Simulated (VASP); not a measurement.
Co:

```xyz
2
Lattice="2.4874 0.0000 0.0000 -1.2437 2.1541 0.0000 0.0000 0.0000 4.0633" Properties=species:S:1:pos:R:3 pbc="T T T"
Co    1.2437    0.7180    1.0559
Co    0.0000    1.4361    3.0074
```

* Program: VASP 6.6.1
* Task: relaxation of cell and atoms
* Functional: PBEsol
* Dispersion: D3(BJ)
* Potentials or basis: VASP PAW PBE potentials, release 64 (Co)
* Cutoff: 600 eV
* k mesh: 14 × 14 × 8
* Occupations: fermi-dirac, width 0.1 eV
* Spin: collinear spin, ferromagnetic start
* Starting moments: [2.5, 2.5] μB

At the start: pressure -16.0 GPa; volume 10.89 Å³/atom.

Task: How do energy, volume and symmetry change on relaxing?

Result: Over 8 steps the energy falls by 56.7 meV/atom and the volume is 10.06 Å³/atom (-7.6 %); space group P-3m1 (No. 164, to 0.1 Å) before, P6_3/mmc (No. 194, to 0.1 Å); moment 3.04 μB per cell.

The path:
```
step  energy change (eV)  largest force (eV/Å)  pressure (GPa)  volume (Å³)
   1              0.0000                0.4613          -15.98        21.77
   2              0.0160                0.4867           26.38        18.53
   3             -0.0972                0.5406            0.84        20.11
   4             -0.0973                0.5408            1.26        20.07
   5             -0.1128                0.0629            1.10        20.04
   6             -0.1130                0.0015            1.15        20.04
   7             -0.1129                0.0049           -1.38        20.23
   8             -0.1133                0.0029            0.01        20.12
```

Final structure:
```
Co
1.0
     2.43079    0.00000    0.00000
    -1.21539    2.10513    0.00000
     0.00000    0.00000    3.93225
Co
2
Direct
  0.66667 0.33333 0.25004
  0.33333 0.66667 0.74996
```

Caveat: the PAW data sets were made with another functional, which shifts forces and pressure a little.

The PBEsol+D3(BJ) cell relaxation behind this (2 atoms in its input) took 4.6 min of wall time on one MPI rank of Intel Xeon 6975P-C (Granite Rapids). Launch command: `mpirun -np 1 vasp_std > vasp.out`. The host was shared, so the time is rough.
